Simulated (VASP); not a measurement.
# LiPS3 (P6_3/mmc) in VASP: single point with PBE

Aim: the single point of LiPS3 with PBE.

Everything below comes from runs of VASP 6.6.1. Logs are shortened: lines on timing, memory, paths and dates and some standing lists are left out, and cuts for length are marked.

## (1) The cell of the first run

It takes space group P6_3/mmc (No. 194, hexagonal). The conventional cell has a = 4.079 Å, b = 4.079 Å, c = 13.215 Å, α = 90.00°, β = 90.00°, γ = 120.00°. Within 3.4 Å of Li (site symmetry -3m) lie 8 S at 2.61 to 3.30 Å. P (site symmetry -6m2) has 5 S at 2.17 to 2.35 Å within 2.9 Å. S (site symmetry 3m) has 1 P at 2.17 Å and 3 Li at 2.61 Å within 2.9 Å. Within 3.4 Å of S (site symmetry -6m2) lie 3 P at 2.35 Å and 6 S at 3.20 Å and 2 Li at 3.30 Å.

The cell was generated, and may not be a known phase.

## (2) Single point, PBE

Contents of INCAR:

```
  PREC = Accurate
  ENCUT = 750
  EDIFF = 1E-6
  ISMEAR = 0
  SIGMA = 0.15
  LREAL = False
  LASPH = True
  NELM = 120
  ALGO = Normal
  ISIF = 2
  LWAVE = False
  LCHARG = True
  GGA = PE
  LELF = True
  LVHAR = True
  NBANDS = 37
  GGA_COMPAT = False
```

Contents of KPOINTS:

```
regular mesh
0
Gamma
  3 3 1
```

Contents of POSCAR:

```
LiPS3
1.0
    4.0788218419     -0.0000000029      0.0000000000
   -2.0394109185      3.5323633341      0.0000000000
    0.0000000000      0.0000000000     13.2147057040
Li P S
2 2 6
Direct
    0.0000000000      0.0000000000      0.0000000000
    0.0000000000      0.0000000000      0.5000000000
    0.3333333333      0.6666666667      0.2500000000
    0.6666666667      0.3333333333      0.7500000000
    0.6666666667      0.3333333333      0.9145088014
    0.3333333333      0.6666666667      0.4145088014
    0.3333333333      0.6666666667      0.0854911986
    0.6666666667      0.3333333333      0.5854911986
    0.0000000000      0.0000000000      0.7500000000
    0.0000000000      0.0000000000      0.2500000000
```

Potentials or basis: VASP PAW PBE potentials, release 64 (Li_sv, P, S).

Run with:

```console
> cat potpaw_PBE.64/Li_sv/POTCAR potpaw_PBE.64/P/POTCAR potpaw_PBE.64/S/POTCAR > POTCAR
> mpirun -np 1 vasp_std > vasp.out
```

OUTCAR:

```text
PREC = Accurate
   ENCUT = 750
   EDIFF = 1E-6
   ISMEAR = 0
   LREAL = False
   LASPH = True
   NELM = 120
   ISIF = 2
   GGA = PE

 ion  position               nearest neighbor table
   1  0.000  0.000  0.000-   5 2.61   7 2.61   5 2.61   7 2.61   5 2.61   7 2.61
   2  0.000  0.000  0.500-   6 2.61   8 2.61   8 2.61   6 2.61   8 2.61   6 2.61
   3  0.333  0.667  0.250-   6 2.17   7 2.17  10 2.35  10 2.35  10 2.35
   4  0.667  0.333  0.750-   5 2.17   8 2.17   9 2.35   9 2.35   9 2.35
   5  0.667  0.333  0.915-   4 2.17   1 2.61   1 2.61   1 2.61
   6  0.333  0.667  0.415-   3 2.17   2 2.61   2 2.61   2 2.61
   7  0.333  0.667  0.085-   3 2.17   1 2.61   1 2.61   1 2.61
   8  0.667  0.333  0.585-   4 2.17   2 2.61   2 2.61   2 2.61
   9  0.000  0.000  0.750-   4 2.35   4 2.35   4 2.35
  10  0.000  0.000  0.250-   3 2.35   3 2.35   3 2.35

  LATTYP: Found a hexagonal cell.
 ALAT       =     4.0788218419
 C/A-ratio  =     3.2398340051

  Lattice vectors:

 A1 = (   4.0788218419,  -0.0000000029,   0.0000000000)
 A2 = (  -2.0394109185,   3.5323633341,   0.0000000000)
 A3 = (   0.0000000000,   0.0000000000,  13.2147057040)

Analysis of symmetry for initial positions (statically):
=====================================================================
 Subroutine PRICEL returns:
 Original cell was already a primitive cell.

 Routine SETGRP: Setting up the symmetry group for a
 hexagonal supercell.

 Subroutine GETGRP returns: Found 24 space group operations
 (whereof 12 operations were pure point group operations)
 out of a pool of 24 trial point group operations.

The static configuration has the point symmetry D_3d.
 The point group associated with its full space group is D_6h.

Analysis of symmetry for dynamics (positions and initial velocities):
=====================================================================
 Subroutine PRICEL returns:
 Original cell was already a primitive cell.

 Routine SETGRP: Setting up the symmetry group for a
 hexagonal supercell.

 Subroutine GETGRP returns: Found 24 space group operations
 (whereof 12 operations were pure point group operations)
 out of a pool of 24 trial point group operations.

The dynamic configuration has the point symmetry D_3d.
[... 97 lines left out ...]
   NSW    =      0    number of steps for IOM
   IBRION =     -1    ionic relax: 0-MD 1-quasi-New 2-CG
   NFREE  =      0    steps in history (QN), initial steepest desc. (CG)
   ISIF   =      2    stress and relaxation
   ISYM   =      2    0-nonsym 1-usesym 2-fastsym
   POTIM  = 0.5000    time-step for ionic-motion
   TEBEG  =    0.0;   TEEND  =   0.0 temperature during run
   PSTRESS=    0.0 pullay stress
   NELECT =      52.0000    total number of electrons
   NUPDOWN=      -1.0000    fix difference up-down
   EMIN   =  10.00;   EMAX   =-10.00  energy-range for DOS
   EFERMI =   0.00;   METHOD = LEGACY
   ISMEAR =     0;   SIGMA  =   0.15  broadening in eV -4-tet -1-fermi 0-gaus
   EFERMI_NEDOS =   21; number of points for ismear=-14 and -15
   IALGO  =     38    algorithm
   IMIX   =      4    mixing-type and parameters
     AMIX     =   0.40;   BMIX     =  1.00
     AMIX_MAG =   1.60;   BMIX_MAG =  1.00
  volume/ion in A,a.u.               =      19.04       128.49
  Fermi-wavevector in a.u.,A,eV,Ry     =   1.062160  2.007192 15.349883  1.128185
  Thomas-Fermi vector in A             =   2.197601
   LORBIT       =      0    0 simple, 1 ext, 2 COOP (PROOUT), +10 PAW based schemes
   GGA     = PE    functional components
   LHFCALC =     F    Hartree Fock is set to
   AEXX    =    0.0000 exact exchange contribution
   IVDW    =     0    specifies the selected vdW correction
   LEPSILON=     F    determine dielectric tensor
   LRPA    =     F    only Hartree local field effects (RPA)
 non-spin polarized calculation
 Gauss-broadening in eV      SIGMA  =   0.15
  energy-cutoff  :      750.00
  volume of cell :      190.40
 maximum number of plane-waves:      8919
   NGX = 19   NGY = 19   NGZ = 59

 number of electron      52.0000006 magnetization

 Free energy of the ion-electron system (eV)
  ---------------------------------------------------
  ext. energy  EPLUGINS =         0.00000000
  ---------------------------------------------------
  free energy    TOTEN  =       -39.77541958 eV

  energy without entropy =      -39.68300484  energy(sigma->0) =      -39.72921221

 E-fermi :   3.8671     XC(G=0):  -9.2221

 val. band max:        3.7766271396   @ k =   0.3333   0.0000   0.0000
 cond. band min:       3.9041280139   @ k =   0.3333   0.0000   0.0000
 fundamental gap:      0.1275008743
 Fermi energy:         3.8671365144

 k-point     1 :       0.0000    0.0000    0.0000
  band No.  band energies     occupation
      1     -41.0793      2.00000
      2     -41.0793      2.00000
      3     -11.8471      2.00000
      4     -11.7903      2.00000
      5      -9.0198      2.00000
      6      -8.3034      2.00000
[... 109 lines left out ...]
     36       9.9718      0.00000
     37      10.4146      0.00000

------------------------ aborting loop because EDIFF is reached ----------------------------------------

  FORCE on cell =-STRESS in cart. coord.  units (eV):
  Direction    XX          YY          ZZ          XY          YZ          ZX
  --------------------------------------------------------------------------------------
  -------------------------------------------------------------------------------------
  Total        0.1314683      0.1314683     -0.6055698     -0.0000000      0.0000000      0.0000000
  in kB        1.1063032      1.1063032     -5.0958563     -0.0000000      0.0000000      0.0000000
  external PRESSURE =      -0.9610833 kB  Pullay stress =       0.0000000 kB

 VOLUME and BASIS-vectors are now :
 -----------------------------------------------------------------------------
  energy-cutoff  :      750.00
  volume of cell :      190.40
      direct lattice vectors                 reciprocal lattice vectors
     4.078821842 -0.000000003  0.000000000     0.245168835  0.141548293  0.000000000
    -2.039410918  3.532363334  0.000000000     0.000000000  0.283096586  0.000000000
     0.000000000  0.000000000 13.214705704     0.000000000  0.000000000  0.075673271

 POSITION                                       TOTAL-FORCE (eV/Angst)
 -----------------------------------------------------------------------------------
      0.00000      0.00000      0.00000        -0.000000      0.000000     -0.000000
      0.00000      0.00000      6.60735        -0.000000      0.000000     -0.000000
      0.00000      2.35491      3.30368        -0.000000     -0.000000     -0.000000
      2.03941      1.17745      9.91103        -0.000000     -0.000000     -0.000000
      2.03941      1.17745     12.08496         0.000000      0.000000     -0.079927
      0.00000      2.35491      5.47761        -0.000000      0.000000     -0.079927
      0.00000      2.35491      1.12974         0.000000      0.000000      0.079927
      2.03941      1.17745      7.73709         0.000000     -0.000000      0.079927
      0.00000      0.00000      9.91103        -0.000000      0.000000      0.000000
      0.00000      0.00000      3.30368        -0.000000      0.000000     -0.000000
 -----------------------------------------------------------------------------------
    total drift:                                0.000000     -0.000000      0.000000

  FREE ENERGIE OF THE ION-ELECTRON SYSTEM (eV)
  ---------------------------------------------------
  free  energy   TOTEN  =       -39.7754195820 eV

  energy  without entropy=      -39.6830048404  energy(sigma->0) =      -39.72921221
```

Run time: 42 s. Hardware: 1 thread of Intel Xeon 8481C, shared host; peak memory 0.39 GiB.

What came out:

```
Free energy            : -39.7754 eV
Pressure               : -0.1 GPa
Largest force          : 0.080 eV/Å
Band gap on the k mesh : zero (bands 26 and 27 overlap by 1.15 eV)
```

Forces in eV/Å, atoms in the order of the input:
```
Li   0.000  0.000  0.000
Li   0.000  0.000  0.000
P    0.000  0.000  0.000
P    0.000  0.000  0.000
S    0.000  0.000 -0.080
S    0.000  0.000 -0.080
S    0.000  0.000  0.080
S    0.000  0.000  0.080
S    0.000  0.000  0.000
S    0.000  0.000  0.000
```

Caveat: the k points lie up to 0.59 Å⁻¹ apart, too coarse for converged energies and pressures of a metal.

The gap in the log of VASP goes by the Fermi energy; the results here count the filled bands.